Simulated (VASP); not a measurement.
Here is a VASP 6.6.1 calculation.

File INCAR:

```
SYSTEM = CsBr
  PREC = Accurate
  ENCUT = 500
  EDIFF = 1E-8
  ISMEAR = 0
  SIGMA = 0.01
  LREAL = .False.
  LASPH = .True.
  NELM = 120
  ALGO = Normal
  ISIF = 3
  LWAVE = .False.
  LCHARG = .False.
  GGA = PS
  NBANDS = 15
  IBRION = 6
  NFREE = 2
  POTIM = 0.015
  NSW = 1
  GGA_COMPAT = .False.
```

Contents of KPOINTS:

```
regular mesh
0
Gamma
  6 6 6
  0 0 0
```

The input POSCAR:

```
CsBr
1.0
    4.1656280334      0.0000000000      0.0000000000
    0.0000000000      4.1656280334      0.0000000000
    0.0000000000      0.0000000000      4.1656280334
Cs Br
1 1
Direct
    0.0000000000      0.0000000000      0.0000000000
    0.5000000000      0.5000000000      0.5000000000
```

Potentials or basis: VASP PAW PBE potentials, release 64 (Cs_sv, Br).

Launch:

```console
$ cat potpaw_PBE.64/Cs_sv/POTCAR potpaw_PBE.64/Br/POTCAR > POTCAR
$ mpirun -np 1 vasp_std > vasp.out
```

(1) Estimate the elastic constants C11, C12, C44.

(2) Estimate the Voigt bulk modulus.

(3) Predict the highest phonon frequency at Γ, LO-TO splitting left out.

Results:

(1) 37, 13, 12 GPa.

(2) 21 GPa.

(3) 82 cm⁻¹.

Note on the elastic constants: the cell is under a pressure of 1.1 GPa, the mean of the first three numbers on OUTCAR's first "in kB" line. With IBRION = 6, VASP's tables follow a convention in which the nine constants of the upper-left block (C11, C12, …, C33) lack the cell's pressure, while stability, moduli and sound speeds follow from the slopes of stress against strain, which include it. So 1.1 GPa was added to those nine, and the others, such as C44, are unchanged. That makes C11 37 GPa in place of 36, and the Voigt bulk modulus 21 GPa in place of 20.

Caveat: the cell is under stress, which shifts elastic constants; the PAW data sets were made with another functional, which shifts forces and pressure a little.

The PBEsol elastic-constant run behind this (2 atoms in its input) needed 3.7 min (wall time) on one MPI rank of Intel Xeon 6975P-C (Granite Rapids). The host was shared with other jobs, which can slow a run.
